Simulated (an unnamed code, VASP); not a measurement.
Two plane-wave programs on Li3LaAl

```
CELL_PARAMETERS angstrom
2.88109 1.66340 4.68384
-2.88109 1.66340 4.68384
0.00000 -3.32679 4.68385
ATOMIC_POSITIONS crystal
La 0.25000 0.25000 0.25000
La 0.75000 0.75000 0.75000
Li 0.79756 0.70244 0.25000
Li 0.25000 0.79756 0.70244
Li 0.70244 0.25000 0.79756
Li 0.20244 0.29756 0.75000
Li 0.75000 0.20244 0.29756
Li 0.29756 0.75000 0.20244
Al 0.00000 0.00000 0.00000
Al 0.50000 0.50000 0.50000
```

Alike in both runs: functional PBEsol; k mesh 5 × 5 × 5; no spin polarisation.

The unnamed code relaxed the structure, and its values are those at the end. VASP's run is a single point on that final structure, the one shown.

|  | VASP | unnamed code |
| --- | --- | --- |
| version | VASP 6.6.1 | unnamed code |
| potentials or method | VASP PAW PBE potentials, release 64 (La, Li_sv, Al) | PAW plane waves |
| plane-wave cutoff (eV) | 750 | 420 |
| occupations | fermi-dirac, width 0.1 eV | fermi-dirac |
| valence electrons in the cell | 46 | 46 |

|  | VASP | unnamed code | unnamed code less VASP |
| --- | --- | --- | --- |
| pressure (GPa) | 37.5 | 37.5 | +0.04 |

VASP's potentials were made for PBE, not for PBEsol. Both programs put the cell under a high pressure, so it lies far from rest at this level. The unnamed code's warnings: stress scf threshold loose, structure snapped to symmetry.

Spin-orbit coupling is off throughout.

Time and hardware:

|  | unnamed code | VASP |
| --- | --- | --- |
| wall time | 67 s | not given |
| run on | 2 threads | 1 core |
| processor | Arm Neoverse V1 | Intel Xeon Platinum 8488C (Sapphire Rapids) |
| launch command | `dft run input.yaml --threads 2 --pin off --max-ram 3584MiB --backend cpu --events-out ev --progress --plain --runs-dir out` | `mpirun -np 1 vasp_std > vasp.out` |

Each time is that of a single run on a host shared with other jobs, which can slow it. The unnamed code's time covers its whole relaxation, of 4 steps. The unnamed code was a development build.
